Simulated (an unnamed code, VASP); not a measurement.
# Two plane-wave programs on GaBiSe4

The input INCAR:

```
PREC     = Accurate       # precision mode
ENCUT    = 600            # plane-wave cutoff, eV
EDIFF    = 1E-6           # SCF threshold, eV
ISMEAR   = 0              # smearing method
SIGMA    = 0.1            # smearing width, eV
LREAL    = F              # projectors in reciprocal space
LASPH    = T              # aspherical terms in the spheres
NELM     = 80             # most SCF steps
ALGO     = Normal         # electronic algorithm
ISIF     = 3              # what is computed and relaxed
LWAVE    = F              # write WAVECAR
LCHARG   = F              # write CHGCAR
GGA      = PE             # functional
IBRION   = 2              # ionic algorithm
NSW      = 90             # ionic steps
EDIFFG   = -0.04          # ionic threshold
```

Contents of KPOINTS:

```
regular mesh
0
Gamma
  4 4 4
```

File POSCAR:

```
GaBiSe4
1.0
    5.2255195700      0.0000000000      0.0000000000
    0.0000000000      5.2255195700      0.0000000000
    0.0000000000      0.0000000000      5.8757311800
Ga Bi Se
1 1 4
Direct
    0.0000000000      0.0000000000      0.0000000000
    0.5000000000      0.5000000000      0.5000000000
    0.0000000000      0.5000000000      0.5000000000
    0.5000000000      0.0000000000      0.5000000000
    0.0000000000      0.0000000000      0.5000000000
    0.5000000000      0.5000000000      0.0000000000
```

Input for the unnamed code:

```yaml
crystal:
  lattice:
    - [5.22551957, 0.0, 0.0]
    - [0.0, 5.22551957, 0.0]
    - [0.0, 0.0, 5.87573118]
  atoms:
    - { symbol: Ga, position: [0.0, 0.0, 0.0] }
    - { symbol: Bi, position: [0.5, 0.5, 0.5] }
    - { symbol: Se, position: [0.0, 0.5, 0.5] }
    - { symbol: Se, position: [0.5, 0.0, 0.5] }
    - { symbol: Se, position: [0.0, 0.0, 0.5] }
    - { symbol: Se, position: [0.5, 0.5, 0.0] }
basis:
  ecutwfc: 420
kpoints:
  mp_grid: { grid: [4, 4, 4] }
hamiltonian:
  xc: pbe
scf:
  occupations: { method: gaussian, width: 0.1 }
  lower_state_search: "off"
output:
  forces: true
  stress: true
  eigenvalues: true
relax:
  adjacent_minimum: "off"
  f_tol: 0.04
  max_steps: 70
  cell: { stress_tol: 0.4 }
```

Alike in both runs: task relaxation of cell and atoms; functional PBE; k mesh 4 × 4 × 4; occupations gaussian, width 0.1 eV; no spin polarisation.

|  | VASP | unnamed code |
| --- | --- | --- |
| version | VASP 6.6.1 | unnamed code |
| potentials or method | VASP PAW PBE potentials, release 64 (Ga_d, Bi_d, Se) | scalar-relativistic, plane waves, PAW |
| plane-wave cutoff (eV) | 600 | 420 |
| valence electrons in the cell | 52 | 92 |

VASP gave:

| Quantity | Value |
| --- | --- |
| gap on the k mesh at the Fermi level, each at its own relaxed structure (eV) | none |
| relaxed volume (Å³/atom) | 30.19 |
| relaxed length of the cell vector where the two differ most in proportion (Å) | 5.669 |

What did the unnamed code give for the same quantities?

gap on the k mesh at the Fermi level, each at its own relaxed structure (eV): none; relaxed volume (Å³/atom): 30.30; relaxed length of the cell vector where the two differ most in proportion (Å): 5.694.

A gap of «none» marks a metal or a gap that the smearing closes. VASP's potentials hold 52 valence electrons a cell and the unnamed code's 92, so a difference there can come from the potentials and not from the codes.

Spin-orbit coupling is off throughout.

Run times:

|  | unnamed code | VASP |
| --- | --- | --- |
| wall time | 108 s | not given |
| run on | 1 thread | 1 core |
| processor | AMD EPYC (Zen 3) | AMD EPYC 9R45 (Zen 5) |
| launch command | `dft run input.yaml --threads 1 --pin off --max-ram 2560MiB --backend cpu --events-out ev --progress --plain --runs-dir out` | `mpirun -np 1 vasp_std > vasp.out` |

Each time is that of a single run on a shared host, so it is rough. The unnamed code's time covers its whole relaxation, of 6 steps. The unnamed code was a development build. These times show the scale of the cost.
